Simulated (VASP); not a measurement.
# Al2O3 (R-3c) in VASP: a series of runs, part 2 of 2

VASP 6.6.1. The steps go on from the part before.

## 4. Relaxation of shape and atoms at fixed volume, PBE (9.02 Å³/atom)

This run uses another cell than the first one, of 9.02 Å³/atom.

The input, INCAR:

```
SYSTEM = Al2O3
  PREC = Accurate
  ENCUT = 600
  EDIFF = 1E-7
  ISMEAR = 0
  SIGMA = 0.02
  LREAL = .FALSE.
  LASPH = .TRUE.
  NELM = 80
  ALGO = Normal
  ISIF = 4
  LWAVE = .FALSE.
  LCHARG = .FALSE.
  GGA = PE
  IBRION = 2
  NSW = 50
  EDIFFG = -0.01
```

The input, KPOINTS:

```
Automatic mesh
0
G
  6 6 6
  0 0 0
```

The input, POSCAR:

```
Al2O3
1.0
    2.4281617434      1.4018998362      4.4178130986
   -2.4281617434      1.4018998362      4.4178130986
    0.0000000000     -2.8037996724      4.4178130986
Al O
4 6
Direct
    0.3521453522      0.3521453522      0.3521453522
    0.1478546478      0.1478546478      0.1478546478
    0.6478546478      0.6478546478      0.6478546478
    0.8521453522      0.8521453522      0.8521453522
    0.5561715154      0.9438284846      0.2500000000
    0.2500000000      0.5561715154      0.9438284846
    0.9438284846      0.2500000000      0.5561715154
    0.4438284846      0.0561715154      0.7500000000
    0.7500000000      0.4438284846      0.0561715154
    0.0561715154      0.7500000000      0.4438284846
```

Potentials or basis: VASP PAW PBE potentials, release 64 (Al, O).

Command:

```sh
$ cat potpaw_PBE.64/Al/POTCAR potpaw_PBE.64/O/POTCAR > POTCAR
$ mpirun -np 1 vasp_std > vasp.out
```

OUTCAR:

```text
SYSTEM = Al2O3
   PREC = Accurate
   ENCUT = 600
   EDIFF = 1E-7
   ISMEAR = 0
   LREAL = .FALSE.
   LASPH = .TRUE.
   NELM = 80
   ISIF = 4
   GGA = PE
   IBRION = 2
   NSW = 50
   EDIFFG = -0.01

 ion  position               nearest neighbor table
   1  0.352  0.352  0.352-  10 1.89   8 1.89   9 1.89   5 2.01   7 2.01   6 2.01   2 2.71   3 2.85
                             3 2.85   3 2.85   2 3.28   2 3.28   2 3.28
   2  0.148  0.148  0.148-   9 1.89   8 1.89  10 1.89   5 2.01   7 2.01   6 2.01   1 2.71   4 2.85
                             4 2.85   4 2.85   1 3.28   1 3.28   1 3.28
   3  0.648  0.648  0.648-   7 1.89   5 1.89   6 1.89   8 2.01   9 2.01  10 2.01   4 2.71   1 2.85
                             1 2.85   1 2.85   4 3.28   4 3.28   4 3.28
   4  0.852  0.852  0.852-   6 1.89   5 1.89   7 1.89   8 2.01   9 2.01  10 2.01   3 2.71   2 2.85
                             2 2.85   2 2.85   3 3.28   3 3.28   3 3.28
   5  0.556  0.944  0.250-   3 1.89   4 1.89   1 2.01   2 2.01
   6  0.250  0.556  0.944-   4 1.89   3 1.89   1 2.01   2 2.01
   7  0.944  0.250  0.556-   3 1.89   4 1.89   1 2.01   2 2.01
   8  0.444  0.056  0.750-   1 1.89   2 1.89   3 2.01   4 2.01
[... 1058 lines left out ...]
     30      16.1579      0.00000

 [... further k-points ...]

------------------------ aborting loop because EDIFF is reached ----------------------------------------

  FORCE on cell =-STRESS in cart. coord.  units (eV):
  Direction    XX          YY          ZZ          XY          YZ          ZX
  --------------------------------------------------------------------------------------
  -------------------------------------------------------------------------------------
  Total       -3.8507212     -3.8507212     -3.9143302     -0.0000000     -0.0000000      0.0000000
  in kB      -68.3753358    -68.3753358    -69.5048095     -0.0000000     -0.0000000      0.0000000
  external PRESSURE =     -68.7518270 kB  Pullay stress =       0.0000000 kB

 VOLUME and BASIS-vectors are now :
 -----------------------------------------------------------------------------
  energy-cutoff  :      600.00
  volume of cell :       90.23
      direct lattice vectors                 reciprocal lattice vectors
     2.427166169  1.401325041  4.421438037     0.206001553  0.118935052  0.075390253
    -2.427166169  1.401325041  4.421438037    -0.206001553  0.118935052  0.075390253
    -0.000000000 -2.802650082  4.421438037     0.000000000 -0.237870104  0.075390253

 POSITION                                       TOTAL-FORCE (eV/Angst)
 -----------------------------------------------------------------------------------
     -0.00000      0.00000      4.67177         0.000000     -0.000000      0.000372
     -0.00000      0.00000      1.96039         0.000000     -0.000000     -0.000372
     -0.00000      0.00000      8.59255         0.000000     -0.000000     -0.000372
     -0.00000      0.00000     11.30393         0.000000     -0.000000      0.000372
     -0.94237      1.40133      7.73752         0.001231     -0.000000     -0.000000
     -0.74240     -1.51678      7.73752        -0.000616      0.001066      0.000000
      1.68477      0.11545      7.73752        -0.000616     -0.001066      0.000000
      0.94237     -1.40133      5.52680        -0.001231     -0.000000      0.000000
      0.74240      1.51678      5.52680         0.000616     -0.001066      0.000000
     -1.68477     -0.11545      5.52680         0.000616      0.001066      0.000000
 -----------------------------------------------------------------------------------
    total drift:                               -0.000000      0.000000     -0.000000

  FREE ENERGIE OF THE ION-ELECTRON SYSTEM (eV)
  ---------------------------------------------------
  free  energy   TOTEN  =       -74.7793598708 eV

  energy  without entropy=      -74.7793598708  energy(sigma->0) =      -74.77935987

 reached required accuracy - stopping structural energy minimisation
```

CONTCAR:

```text
Al2O3
   1.00000000000000
     2.4271661690054080    1.4013250410548168    4.4214380367669133
    -2.4271661690054080    1.4013250410548168    4.4214380367669133
    -0.0000000000000000   -2.8026500821096336    4.4214380367669133
  Al              O
     4     6
Direct
     0.3522057860720453    0.3522057860720453    0.3522057860720453
     0.1477942139279547    0.1477942139279547    0.1477942139279547
     0.6477942139279548    0.6477942139279548    0.6477942139279548
     0.8522057860720452    0.8522057860720452    0.8522057860720452
     0.5558700576466854    0.9441299423533146    0.2500000000000000
     0.2500000000000000    0.5558700576466854    0.9441299423533146
     0.9441299423533146    0.2500000000000000    0.5558700576466854
     0.4441299423533146    0.0558700576466854    0.7500000000000000
     0.7500000000000000    0.4441299423533146    0.0558700576466854
     0.0558700576466854    0.7500000000000000    0.4441299423533146

  0.00000000E+00  0.00000000E+00  0.00000000E+00
  0.00000000E+00  0.00000000E+00  0.00000000E+00
  0.00000000E+00  0.00000000E+00  0.00000000E+00
  0.00000000E+00  0.00000000E+00  0.00000000E+00
  0.00000000E+00  0.00000000E+00  0.00000000E+00
  0.00000000E+00  0.00000000E+00  0.00000000E+00
  0.00000000E+00  0.00000000E+00  0.00000000E+00
  0.00000000E+00  0.00000000E+00  0.00000000E+00
  0.00000000E+00  0.00000000E+00  0.00000000E+00
  0.00000000E+00  0.00000000E+00  0.00000000E+00
```

Run time: 86 s. Hardware: 1 thread of Intel Xeon 6975P-C (Granite Rapids), shared host; peak memory 0.3 GiB.

What came out:

```
Free energy               : -74.7794 eV
Energy gained by relaxing : 0.0 meV/atom
Ionic steps               : 2
Pressure after relaxing   : -6.9 GPa
Band gap on the k mesh    : 5.50 eV
```

The path:
```csv
step,energy change (eV),largest force (eV/Å),pressure (GPa),volume (Å³)
1,0.0000,0.0303,-6.90,90.23
2,-0.0002,0.0012,-6.88,90.23
```

Final structure:
```
Al O
1.0
     2.42717    1.40133    4.42144
    -2.42717    1.40133    4.42144
     0.00000   -2.80265    4.42144
Al O
4 6
Direct
  0.35221 0.35221 0.35221
  0.14779 0.14779 0.14779
  0.64779 0.64779 0.64779
  0.85221 0.85221 0.85221
  0.55587 0.94413 0.25000
  0.25000 0.55587 0.94413
  0.94413 0.25000 0.55587
  0.44413 0.05587 0.75000
  0.75000 0.44413 0.05587
  0.05587 0.75000 0.44413
```

## 5. Overview

| cell | gap on the mesh (eV) | pressure (GPa) | largest force (eV/Å) |
| --- | --- | --- | --- |
| relaxed from a = 5.073 Å, angles 55.3°, 10 atoms, atomic positions A | 6.60 | 15.6 | 0.01 |
| relaxed from a = 5.129 Å, angles 55.3°, 10 atoms, atomic positions B | 6.21 | 7.0 | 0.01 |
| relaxed from a = 5.232 Å, angles 55.3°, 10 atoms, atomic positions B | 5.50 | -6.9 | - |

Alike in all rows: task relaxation of shape and atoms at fixed volume; level PBE; potentials or basis VASP PAW PBE potentials, release 64 (Al, O); no spin polarisation; k mesh 6 × 6 × 6; cutoff (eV) 600; smearing gaussian 0.02 eV.

Absolute energies hang on the potentials; compare differences alone.
